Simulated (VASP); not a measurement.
Sm2ZnTe3: single point with PBE

Crystal: Sm2ZnTe3.

```
Sm Zn Te
1.0
     8.11763    0.00000    0.00000
    -4.05881    7.03007    0.00000
     0.00000    0.00000    4.09203
Sm Zn Te
2 1 3
Direct
  0.33333 0.66667 0.50000
  0.66667 0.33333 0.50000
  0.00000 0.00000 0.50000
  0.00000 0.50000 0.00000
  0.50000 0.00000 0.00000
  0.50000 0.50000 0.00000
```

The cell was generated, and may not be a known phase.

```yaml
Program: VASP 6.6.1
Task: single point
Functional: PBE
Potentials_or_basis: VASP PAW PBE potentials, release 64 (Sm_3, Zn, Te), 4f in core
Cutoff: 500 eV
k_mesh: 6 × 6 × 10
Occupations: gaussian, width 0.1 eV
Spin: no spin polarisation
Dipole_correction: no
Further_INCAR_settings: ALGO = Normal; EDIFF = 1e-06; NBANDS = 35
```

```json
{
  "Pressure": "0.2 GPa",
  "Band gap on the k mesh": "zero (bands 26 and 27 overlap by 0.36 eV)"
}
```

Stress tensor (GPa, compression positive):
```
0.15 0.00 0.00
0.00 0.15 0.00
0.00 0.00 0.25
```

Levels at points of the mesh, in eV from the Fermi level:
```csv
k point,band 23,band 24,band 25,band 26,band 27,band 28,band 29,band 30
"(0.00, 0.00, 0.00)",-1.22,-1.22,-0.73,-0.45,-0.29,1.44,1.44,1.80
"(0.50, 0.00, 0.00)",-1.53,-1.19,-1.15,-1.08,0.42,1.24,1.67,1.86
"(0.00, 0.00, 0.50)",-0.85,-0.79,-0.79,0.07,0.96,0.96,2.17,2.27
"(0.50, 0.00, 0.50)",-1.52,-1.34,-1.19,-0.30,1.47,1.74,1.86,2.08
```

Wall time 4.4 min on 1 thread of AMD EPYC 7R13 Processor (Zen 3) (shared host), peak memory 0.48 GiB.

Caveat: spin-orbit coupling is left out, which moves the levels of the heavy elements; the 4f electrons are frozen in the core, so they carry no moment and show no levels. Spin polarisation is off, so any magnetic state and its effect on volume and gap are missing.
